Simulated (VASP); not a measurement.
# Ga2PN (I-42d) in VASP: notebook

Runs on Ga2PN. Level: PBE. Tasks: single point, relaxation of shape and atoms at fixed volume.

Everything below comes from runs of VASP 6.6.1. Logs are shortened: lines on timing, memory, paths and dates and some standing lists are left out, and cuts for length are marked.

### Step 1. The cell of the first run

It takes space group I-42d (No. 122, tetragonal). The conventional cell has a = 5.044 Å, b = 5.044 Å, c = 9.890 Å, α = 90.00°, β = 90.00°, γ = 90.00°. Ga (site symmetry 2) has 2 N at 2.02 Å and 2 P at 2.35 Å within 2.7 Å. P (site symmetry -4) has 4 Ga at 2.35 Å within 3.1 Å. N (site symmetry -4) has 4 Ga at 2.02 Å within 2.7 Å.

### Step 2. Single point, PBE

Contents of INCAR:

```
ALGO = Normal
EDIFF = 1E-6
ENCUT = 600
GGA = PE
GGA_COMPAT = False
ISIF = 2
ISMEAR = 0
LASPH = True
LCHARG = False
LREAL = False
LWAVE = False
NBANDS = 46
NELM = 120
PREC = Accurate
SIGMA = 0.15
```

Contents of KPOINTS:

```
k-points
0
Gamma
  3 3 3
```

Contents of POSCAR:

```
Ga2PN
1.0
   -2.5220314219      2.5220314219      4.9449510328
    2.5220314219     -2.5220314219      4.9449510328
    2.5220314219      2.5220314219     -4.9449510328
Ga P N
4 2 2
Direct
    0.5674591597      0.6250000000      0.4424591597
    0.1825408403      0.1250000000      0.5575408403
    0.8750000000      0.4325408403      0.0575408403
    0.3750000000      0.8174591597      0.9424591597
    0.0000000000      0.0000000000      0.0000000000
    0.7500000000      0.2500000000      0.5000000000
    0.5000000000      0.5000000000      0.0000000000
    0.2500000000      0.7500000000      0.5000000000
```

Potentials or basis: VASP PAW PBE potentials, release 64 (Ga_d, P, N).

Command:

```sh
cat potpaw_PBE.64/Ga_d/POTCAR potpaw_PBE.64/P/POTCAR potpaw_PBE.64/N/POTCAR > POTCAR
mpirun -np 1 vasp_std > vasp.out
```

OUTCAR:

```text
EDIFF = 1E-6
   ENCUT = 600
   GGA = PE
   ISIF = 2
   ISMEAR = 0
   LASPH = True
   LREAL = False
   NELM = 120
   PREC = Accurate

 ion  position               nearest neighbor table
   1  0.567  0.625  0.442-   7 2.02   8 2.02   5 2.35   6 2.35
   2  0.183  0.125  0.558-   7 2.02   8 2.02   5 2.35   6 2.35
   3  0.875  0.433  0.058-   7 2.02   8 2.02   6 2.35   5 2.35
   4  0.375  0.817  0.942-   7 2.02   8 2.02   6 2.35   5 2.35
   5  0.000  0.000  0.000-   2 2.35   3 2.35   1 2.35   4 2.35
   6  0.750  0.250  0.500-   3 2.35   2 2.35   4 2.35   1 2.35
   7  0.500  0.500  0.000-   1 2.02   2 2.02   3 2.02   4 2.02
   8  0.250  0.750  0.500-   1 2.02   2 2.02   3 2.02   4 2.02

  LATTYP: Found a body centered tetragonal cell.
 ALAT       =     5.0440628438
 C/A-ratio  =     1.9607015955

  Lattice vectors:

 A1 = (  -2.5220314219,   2.5220314219,   4.9449510328)
 A2 = (   2.5220314219,  -2.5220314219,   4.9449510328)
 A3 = (   2.5220314219,   2.5220314219,  -4.9449510328)

Analysis of symmetry for initial positions (statically):
=====================================================================
 Subroutine PRICEL returns:
 Original cell was already a primitive cell.

 Routine SETGRP: Setting up the symmetry group for a
 body centered tetragonal supercell.

 Subroutine GETGRP returns: Found  8 space group operations
 (whereof  4 operations were pure point group operations)
 out of a pool of 16 trial point group operations.

The static configuration has the point symmetry S_4 .
 The point group associated with its full space group is D_2d.

Analysis of symmetry for dynamics (positions and initial velocities):
=====================================================================
 Subroutine PRICEL returns:
 Original cell was already a primitive cell.

 Routine SETGRP: Setting up the symmetry group for a
 body centered tetragonal supercell.

 Subroutine GETGRP returns: Found  8 space group operations
 (whereof  4 operations were pure point group operations)
 out of a pool of 16 trial point group operations.

The dynamic configuration has the point symmetry S_4 .
 The point group associated with its full space group is D_2d.

 Subroutine INISYM returns: Found  8 space group operations
 (whereof  4 operations are pure point group operations),
 and found     1 'primitive' translations

----------------------------------------------------------------------------------------

                                     Primitive cell

  volume of cell :     125.8123

  direct lattice vectors                    reciprocal lattice vectors
    -2.522031422  2.522031422  4.944951033     0.000000000  0.198252883  0.101113236
     2.522031422 -2.522031422  4.944951033     0.198252883  0.000000000  0.101113236
     2.522031422  2.522031422 -4.944951033     0.198252883  0.198252883  0.000000000

  length of vectors
     6.097034173  6.097034173  6.097034173     0.222549078  0.222549078  0.280371916

  position of ions in fractional coordinates (direct lattice)
     0.567459160  0.625000000  0.442459160
     0.182540840  0.125000000  0.557540840
     0.875000000  0.432540840  0.057540840
     0.375000000  0.817459160  0.942459160
     0.000000000  0.000000000  0.000000000
     0.750000000  0.250000000  0.500000000
     0.500000000  0.500000000  0.000000000
     0.250000000  0.750000000  0.500000000

  ion indices of the primitive-cell ions
   primitive index   ion index
                 1           1
                 2           2
                 3           3
                 4           4
                 5           5
                 6           6
                 7           7
                 8           8

----------------------------------------------------------------------------------------

 KPOINTS: k-points

Automatic generation of k-mesh.
 Grid dimensions read from file:
 generate k-points for:    3    3    3

 Generating k-lattice:

  Cartesian coordinates                     Fractional coordinates (reciprocal lattice)
     0.000000000  0.066084294  0.033704412     0.333333333  0.000000000  0.000000000
     0.066084294  0.000000000  0.033704412     0.000000000  0.333333333  0.000000000
     0.066084294  0.066084294  0.000000000     0.000000000  0.000000000  0.333333333

  Length of vectors
     0.074183026  0.074183026  0.093457305

  Shift w.r.t. Gamma in fractional coordinates (k-lattice)
     0.000000000  0.000000000  0.000000000

 Subroutine IBZKPT returns following result:
 ===========================================

 Found      6 irreducible k-points:

 Following reciprocal coordinates:
            Coordinates               Weight
  0.000000  0.000000  0.000000      1.000000
  0.333333  0.000000 -0.000000      8.000000
  0.333333  0.333333 -0.000000      8.000000
 -0.333333  0.333333  0.000000      4.000000
 -0.333333  0.333333  0.333333      4.000000
 -0.333333 -0.333333  0.333333      2.000000
   k-points           NKPTS =      6   k-points in BZ     NKDIM =      6   number of bands    NBANDS=     46
   number of dos      NEDOS =    301   number of ions     NIONS =      8
   total plane-waves  NPLWV = 125000
   dimension x,y,z NGX =    50 NGY =   50 NGZ =   50
   dimension x,y,z NGXF=   100 NGYF=  100 NGZF=  100
   ions per type =               4   2   2
   NGX,Y,Z   is equivalent  to a cutoff of  13.63, 13.63, 13.63 a.u.
   NGXF,Y,Z  is equivalent  to a cutoff of  27.27, 27.27, 27.27 a.u.
 SYSTEM =  unknown system
   PREC   = accura    normal or accurate (medium, high low for compatibility)
   ISTART =      0    job   : 0-new  1-cont  2-samecut
   ICHARG =      2    charge: 1-file 2-atom 10-const
   ISPIN  =      1    spin polarized calculation?
   LNONCOLLINEAR =      F non collinear calculations
   LSORBIT =      F    spin-orbit coupling
   LASPH  =      T    aspherical Exc in radial PAW
   ENCUT  =  600.0 eV  44.10 Ry    6.64 a.u.  12.18 12.18 12.18*2*pi/ulx,y,z
   NELM   =    120;   NELMIN=  2; NELMDL= -5     # of ELM steps
   EDIFF  = 0.1E-05   stopping-criterion for ELM
   LREAL  =      F    real-space projection
   EDIFFG = 0.1E-04   stopping-criterion for IOM
   NSW    =      0    number of steps for IOM
   IBRION =     -1    ionic relax: 0-MD 1-quasi-New 2-CG
   NFREE  =      0    steps in history (QN), initial steepest desc. (CG)
   ISIF   =      2    stress and relaxation
   ISYM   =      2    0-nonsym 1-usesym 2-fastsym
   POTIM  = 0.5000    time-step for ionic-motion
   TEBEG  =    0.0;   TEEND  =   0.0 temperature during run
   PSTRESS=    0.0 pullay stress
   NELECT =      72.0000    total number of electrons
   NUPDOWN=      -1.0000    fix difference up-down
   EMIN   =  10.00;   EMAX   =-10.00  energy-range for DOS
   EFERMI =   0.00;   METHOD = LEGACY
   ISMEAR =     0;   SIGMA  =   0.15  broadening in eV -4-tet -1-fermi 0-gaus
   EFERMI_NEDOS =   21; number of points for ismear=-14 and -15
   IALGO  =     38    algorithm
   IMIX   =      4    mixing-type and parameters
     AMIX     =   0.40;   BMIX     =  1.00
     AMIX_MAG =   1.60;   BMIX_MAG =  1.00
  volume/ion in A,a.u.               =      15.73       106.13
  Fermi-wavevector in a.u.,A,eV,Ry     =   1.359183  2.568484 25.135118  1.847379
  Thomas-Fermi vector in A             =   2.485953
   LORBIT       =      0    0 simple, 1 ext, 2 COOP (PROOUT), +10 PAW based schemes
   GGA     = PE    functional components
   LHFCALC =     F    Hartree Fock is set to
   AEXX    =    0.0000 exact exchange contribution
   IVDW    =     0    specifies the selected vdW correction
   LEPSILON=     F    determine dielectric tensor
   LRPA    =     F    only Hartree local field effects (RPA)
 non-spin polarized calculation
 Gauss-broadening in eV      SIGMA  =   0.15
  energy-cutoff  :      600.00
  volume of cell :      125.81
 maximum number of plane-waves:      4211
 NGX is ok and might be reduce to    50

 number of electron      71.9999996 magnetization

 Free energy of the ion-electron system (eV)
  ---------------------------------------------------
  ext. energy  EPLUGINS =         0.00000000
  ---------------------------------------------------
  free energy    TOTEN  =       -41.44852373 eV

  energy without entropy =      -41.44852372  energy(sigma->0) =      -41.44852372

 E-fermi :   5.5595     XC(G=0): -10.6209

 val. band max:        4.9884995739   @ k =   0.0000   0.0000   0.0000
 cond. band min:       6.1309399628   @ k =   0.0000   0.0000   0.0000
 fundamental gap:      1.1424403888
 Fermi energy:         5.5595211750

 k-point     1 :       0.0000    0.0000    0.0000
  band No.  band energies     occupation
      1     -10.6062      2.00000
      2     -10.2397      2.00000
      3      -9.3412      2.00000
      4      -9.2329      2.00000
      5      -9.2199      2.00000
      6      -9.2199      2.00000
[... 38 lines left out ...]
     45      11.5917      0.00000
     46      11.5948      0.00000

 k-point     2 :       0.3333    0.0000   -0.0000
  band No.  band energies     occupation
      1     -10.5129      2.00000
      2     -10.2867      2.00000
      3      -9.3144      2.00000
      4      -9.2560      2.00000
      5      -9.2209      2.00000
      6      -9.1926      2.00000
[... 38 lines left out ...]
     45      11.5743      0.00000
     46      12.0742      0.00000

 k-point     3 :       0.3333    0.3333   -0.0000
  band No.  band energies     occupation
      1     -10.4315      2.00000
      2     -10.3488      2.00000
      3      -9.3017      2.00000
      4      -9.2873      2.00000
      5      -9.2008      2.00000
      6      -9.1976      2.00000
[... 38 lines left out ...]
     45      11.7187      0.00000
     46      12.0269      0.00000

 k-point     4 :      -0.3333    0.3333    0.0000
  band No.  band energies     occupation
      1     -10.4781      2.00000
      2     -10.3124      2.00000
      3      -9.3100      2.00000
      4      -9.2725      2.00000
      5      -9.2021      2.00000
      6      -9.1870      2.00000
[... 38 lines left out ...]
     45      11.7670      0.00000
     46      12.1890      0.00000

 k-point     5 :      -0.3333    0.3333    0.3333
  band No.  band energies     occupation
      1     -10.4278      2.00000
      2     -10.3498      2.00000
      3      -9.2961      2.00000
      4      -9.2915      2.00000
      5      -9.2058      2.00000
      6      -9.1850      2.00000
[... 38 lines left out ...]
     45      11.1776      0.00000
     46      11.3786      0.00000

 k-point     6 :      -0.3333   -0.3333    0.3333
  band No.  band energies     occupation
      1     -10.4886      2.00000
      2     -10.3091      2.00000
      3      -9.3351      2.00000
      4      -9.2832      2.00000
      5      -9.1957      2.00000
      6      -9.1957      2.00000
[... 38 lines left out ...]
     45      12.3156      0.00000
     46      12.3156      0.00000

------------------------ aborting loop because EDIFF is reached ----------------------------------------

  FORCE on cell =-STRESS in cart. coord.  units (eV):
  Direction    XX          YY          ZZ          XY          YZ          ZX
  --------------------------------------------------------------------------------------
  -------------------------------------------------------------------------------------
  Total       -0.0222219     -0.0222219      0.0048444      0.0000000      0.0000000      0.0000000
  in kB       -0.2829889     -0.2829889      0.0616916      0.0000000      0.0000000      0.0000000
  external PRESSURE =      -0.1680954 kB  Pullay stress =       0.0000000 kB

 VOLUME and BASIS-vectors are now :
 -----------------------------------------------------------------------------
  energy-cutoff  :      600.00
  volume of cell :      125.81
      direct lattice vectors                 reciprocal lattice vectors
    -2.522031422  2.522031422  4.944951033     0.000000000  0.198252883  0.101113236
     2.522031422 -2.522031422  4.944951033     0.198252883  0.000000000  0.101113236
     2.522031422  2.522031422 -4.944951033     0.198252883  0.198252883  0.000000000

 POSITION                                       TOTAL-FORCE (eV/Angst)
 -----------------------------------------------------------------------------------
      1.26102      0.97078      3.70871         0.000000      0.028370      0.000000
      1.26102      1.55126     -1.23624         0.000000     -0.028370     -0.000000
     -0.97078      1.26102      6.18119        -0.028370     -0.000000     -0.000000
      3.49281      1.26102      1.23624         0.028370     -0.000000      0.000000
      0.00000      0.00000      0.00000         0.000000     -0.000000      0.000000
     -0.00000      2.52203      2.47248         0.000000     -0.000000      0.000000
      0.00000      0.00000      4.94495         0.000000     -0.000000      0.000000
      2.52203     -0.00000      2.47248         0.000000     -0.000000     -0.000000
 -----------------------------------------------------------------------------------
    total drift:                               -0.000001     -0.000001     -0.000001

  FREE ENERGIE OF THE ION-ELECTRON SYSTEM (eV)
  ---------------------------------------------------
  free  energy   TOTEN  =       -41.4485237255 eV

  energy  without entropy=      -41.4485237224  energy(sigma->0) =      -41.44852372
```

Run time: 51 s. Hardware: 1 thread of Intel Xeon 8481C, shared host; peak memory 0.36 GiB.

What came out:

```
Free energy            : -41.4485 eV
Pressure               : 0.0 GPa
Largest force          : 0.028 eV/Å
Band gap on the k mesh : 1.14 eV
```

Forces in eV/Å, atoms in the order of the input:
```
Ga   0.000  0.028  0.000
Ga   0.000 -0.028  0.000
Ga  -0.028  0.000  0.000
Ga   0.028  0.000  0.000
P    0.000  0.000  0.000
P    0.000  0.000  0.000
N    0.000  0.000  0.000
N    0.000  0.000  0.000
```

Caveat: the k points lie up to 0.47 Å⁻¹ apart.

### Step 3. Relaxation of shape and atoms at fixed volume, PBE (14.81 Å³/atom)

This run uses another cell than the first one, of 14.81 Å³/atom.

Contents of INCAR:

```
SYSTEM = Ga2PN
PREC = Accurate ; ENCUT = 600
EDIFF = 1E-7 ; ISMEAR = 0
SIGMA = 0.02 ; LREAL = .FALSE.
LASPH = .TRUE. ; NELM = 60
ALGO = Normal ; ISIF = 4
LWAVE = .FALSE. ; LCHARG = .FALSE.
GGA = PE ; IBRION = 2
NSW = 50 ; EDIFFG = -0.01
```

Contents of KPOINTS:

```
regular mesh
0
G
  8 8 8
  0 0 0
```

Contents of POSCAR:

```
Ga2PN
1.0
   -2.4720676549      2.4720676549      4.8472913637
    2.4720676549     -2.4720676549      4.8472913637
    2.4720676549      2.4720676549     -4.8472913637
Ga P N
4 2 2
Direct
    0.5669557502      0.6250000000      0.4419557502
    0.1830442498      0.1250000000      0.5580442498
    0.8750000000      0.4330442498      0.0580442498
    0.3750000000      0.8169557502      0.9419557502
    0.0000000000      0.0000000000      0.0000000000
    0.7500000000      0.2500000000      0.5000000000
    0.5000000000      0.5000000000      0.0000000000
    0.2500000000      0.7500000000      0.5000000000
```

Potentials or basis: VASP PAW PBE potentials, release 64 (Ga_d, P, N).

Command:

```sh
cat potpaw_PBE.64/Ga_d/POTCAR potpaw_PBE.64/P/POTCAR potpaw_PBE.64/N/POTCAR > POTCAR
mpirun -np 1 vasp_std > vasp.out
```

Run time: 9.7 min. Hardware: 1 thread of Oxide Virtual Turin-like, shared host; peak memory 0.47 GiB.

Results (log left out):

```
Free energy                  : -41.3102 eV
Pressure after relaxing      : 7.9 GPa
Largest force after relaxing : 0.006 eV/Å
Band gap on the k mesh       : 1.57 eV
```

Forces on the atoms (eV/Å):
```
Ga   0.000 -0.006  0.000
Ga   0.000  0.006  0.000
Ga   0.006  0.000  0.000
Ga  -0.006  0.000  0.000
P    0.000  0.000  0.000
P    0.000  0.000  0.000
N    0.000  0.000  0.000
N    0.000  0.000  0.000
```

Final structure:
```
Ga P N
1.0
    -2.47207    2.47207    4.84729
     2.47207   -2.47207    4.84729
     2.47207    2.47207   -4.84729
Ga P N
4 2 2
Direct
  0.56696 0.62500 0.44196
  0.18304 0.12500 0.55804
  0.87500 0.43304 0.05804
  0.37500 0.81696 0.94196
  0.00000 0.00000 0.00000
  0.75000 0.25000 0.50000
  0.50000 0.50000 0.00000
  0.25000 0.75000 0.50000
```

Levels at points of the mesh, in eV from the valence-band top:
| k point | band 32 | band 33 | band 34 | band 35 | band 36 | band 37 | band 38 | band 39 | band 40 | band 41 |
| --- | --- | --- | --- | --- | --- | --- | --- | --- | --- | --- |
| (0.00, 0.00, 0.00) | -2.62 | -2.62 | -0.21 | -0.21 | 0.00 | 1.57 | 1.88 | 2.91 | 4.70 | 5.34 |
| (0.50, 0.00, 0.00) | -2.66 | -2.36 | -1.79 | -1.61 | -0.39 | 3.47 | 3.84 | 4.22 | 4.89 | 5.21 |
| (0.50, 0.50, 0.00) | -1.75 | -1.22 | -1.22 | -0.45 | -0.45 | 2.30 | 2.30 | 4.91 | 4.91 | 6.19 |
| (0.50, 0.50, 0.50) | -2.26 | -1.82 | -1.82 | -1.15 | -1.15 | 1.89 | 1.89 | 3.46 | 3.46 | 3.49 |

Caveat: the relaxation stopped at its first step, so nothing moved.
